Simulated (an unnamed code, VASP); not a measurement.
**AlN in VASP and in the unnamed code**

```xyz
8
Lattice="-3.1110 0.0000 0.0000 -1.5555 -2.6942 0.0000 -1.2444 0.0000 9.9560" Properties=species:S:1:pos:R:3 pbc="T T T"
Al   -1.5555   -0.8981    8.9977
Al   -1.5555   -0.8981    4.0197
Al   -3.1110   -1.7961    1.5307
Al   -3.1110   -1.7961    6.5087
N    -1.5555   -0.8981    0.9583
N    -1.5555   -0.8981    5.9363
N    -3.1110   -1.7961    3.4473
N    -3.1110   -1.7961    8.4253
```

Alike in both runs: task single point; functional r2SCAN; k mesh 8 × 8 × 3; occupations gaussian, width 0.05 eV; no spin polarisation.

```csv
,VASP,unnamed code
version,VASP 6.6.1,unnamed code
potentials or method,"VASP PAW PBE potentials, release 64 (Al, N)","scalar-relativistic, plane waves, PAW"
plane-wave cutoff (eV),520,500
valence electrons in the cell,32,32
```

|  | VASP | unnamed code | unnamed code less VASP |
| --- | --- | --- | --- |
| gap on the k mesh at the Fermi level (eV) | 3.82 | 3.80 | -0.018 |
| least direct gap on the mesh (eV) | 3.83 | 3.80 | -0.029 |
| pressure (GPa) | -2.0 | -1.7 | +0.38 |
| traceless stress, the component that is largest in VASP (GPa) | -7.84 | -7.85 | -0.004 |
| rms of the force components (eV/Å) | 0.494 | 0.493 | -0.0002 |

VASP's potentials were made for PBE, not for r2SCAN. Atom by atom the forces differ by 0.004 eV/Å (rms over components). The functional is the same, so the differences come from potentials, cutoffs and numerics.

Cost of the runs:

- unnamed code: 35 s of wall time on 2 threads of an Intel Xeon at 2.5 GHz (Skylake/Cascade Lake), started by `dft run input.yaml --threads 2 --pin off --max-ram 5120MiB --backend cpu --events-out ev --progress --plain --runs-dir out`.

Each time is that of a single run on a shared host, so it is rough. A time includes anything else that the run computed. The unnamed code was a development build.
